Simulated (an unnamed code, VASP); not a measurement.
**ZnS in VASP and in the unnamed code**

Contents of INCAR:

```
SYSTEM = ZnS
ALGO = Normal
DIPOL = 0.5 0.5 0.513
EDIFF = 1E-6
ENCUT = 400
GGA = PE
GGA_COMPAT = .FALSE.
IDIPOL = 3
ISIF = 2
ISMEAR = 0
LASPH = .TRUE.
LCHARG = .TRUE.
LDIPOL = .TRUE.
LELF = .TRUE.
LREAL = .FALSE.
LVACPOTAV = .TRUE.
LVHAR = .TRUE.
LWAVE = .FALSE.
NBANDS = 16
NELM = 120
NELMDL = -8
PREC = Accurate
SIGMA = 0.1
```

The input KPOINTS:

```
k-points
0
G
  6 6 1
  0 0 0
```

The input POSCAR:

```
ZnS
1.0
    3.6053010000      0.0000000000      0.0000000000
   -1.8026510000      3.1222820000      0.0000000000
    0.0000000000      0.0000000000     18.0000000000
Zn S
1 1
Direct
    0.3333333300      0.6666666700      0.5000000000
    0.6666666700      0.3333333300      0.5260797800
```

Input for the unnamed code:

```yaml
crystal:
  lattice:
    - [3.605301, 0.0, 0.0]
    - [-1.802651, 3.122282, 0.0]
    - [0.0, 0.0, 18.0]
  atoms:
    - { symbol: Zn, position: [0.33333333, 0.66666667, 0.5] }
    - { symbol: S, position: [0.66666667, 0.33333333, 0.52607978] }
  periodic: [true, true, false]
basis:
  ecutwfc: 420
kpoints:
  mp_grid: { grid: [6, 6, 1] }
hamiltonian:
  xc: pbe
scf:
  occupations: { method: gaussian, width: 0.1 }
output:
  forces: true
  stress: true
  eigenvalues: true
```

Alike in both runs: task single point; functional PBE; k mesh 6 × 6 × 1; occupations gaussian, width 0.1 eV; no spin polarisation.

|  | VASP | unnamed code |
| --- | --- | --- |
| version | VASP 6.6.1 | unnamed code |
| potentials or method | VASP PAW PBE potentials, release 64 (Zn, S) | scalar-relativistic, plane waves, PAW |
| plane-wave cutoff (eV) | 400 | 420 |
| valence electrons in the cell | 18 | 18 |

```tsv
	VASP	unnamed code	unnamed code less VASP
gap on the k mesh at the Fermi level (eV)	2.73	2.72	-0.013
least direct gap on the mesh (eV)	2.73	2.72	-0.013
rms of the force components (eV/Å)	0.107	0.094	-0.0125
```

Atom by atom the forces differ by 0.013 eV/Å (rms over components). The unnamed code's warnings: slab cell height set.

How long it took:

|  | VASP | unnamed code |
| --- | --- | --- |
| wall time | not given | 1 s |
| run on | 1 core | 4 threads |
| processor | Intel Xeon Platinum 8259CL (Skylake/Cascade Lake) | Arm Neoverse V1 |
| launch command | `mpirun -np 1 vasp_std > vasp.out` | `dft run input.yaml --threads 4 --pin off --max-ram 11264MiB --backend cpu --events-out ev --progress --plain --runs-dir out` |

Each run was timed once on a shared host, so it is rough. A run may also have computed things that aren't shown. The unnamed code was a development build.
